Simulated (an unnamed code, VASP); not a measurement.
# Sc3BN2: VASP beside the unnamed code

```xyz
6
Lattice="4.8468 0.0000 0.0000 0.0000 4.8468 0.0000 0.0000 0.0000 4.2667" Properties=species:S:1:pos:R:3 pbc="T T T"
Sc    2.4234    0.0000    2.4646
Sc    0.0000    2.4234    2.4646
Sc    0.0000    0.0000    4.5979
B     0.0000    0.0000    2.4645
N     2.4234    0.0000    0.3312
N     0.0000    2.4234    0.3312
```

Alike in both runs: functional PBE; k mesh 4 × 4 × 4; occupations gaussian, width 0.1 eV; no spin polarisation.

The unnamed code relaxed the structure, and its values are those at the end. VASP's run is a single point on that final structure, the one shown.

|  | VASP | unnamed code |
| --- | --- | --- |
| version | VASP 6.6.1 | unnamed code |
| potentials or method | VASP PAW PBE potentials, release 64 (Sc_sv, B, N) | scalar-relativistic, plane waves, PAW |
| plane-wave cutoff (eV) | 520 | 420 |
| valence electrons in the cell | 46 | 46 |

|  | VASP | unnamed code | unnamed code less VASP |
| --- | --- | --- | --- |
| gap on the k mesh at the Fermi level (eV) | none | none | - |
| pressure (GPa) | 0.4 | 0.0 | -0.36 |

A gap of «none» marks a metal or a gap that the smearing closes. The functional is the same, so the differences come from potentials, cutoffs and numerics.

The k mesh is coarse, so the values compare programs but aren't converged.

Run times:

|  | VASP | unnamed code |
| --- | --- | --- |
| wall time | not given | 173 s |
| run on | 1 core | 1 thread |
| processor | Intel Xeon Platinum 8375C (Ice Lake) | AMD EPYC (Zen 3) |
| launch command | `mpirun -np 1 vasp_std > vasp.out` | `dft run input.yaml --threads 1 --pin off --max-ram 2560MiB --backend cpu --events-out ev --progress --plain --runs-dir out` |

Each time is that of a single run on a shared host, so it is rough. The unnamed code's time covers its whole relaxation, of 11 steps. The unnamed code was a development build. These times show the scale of the cost.
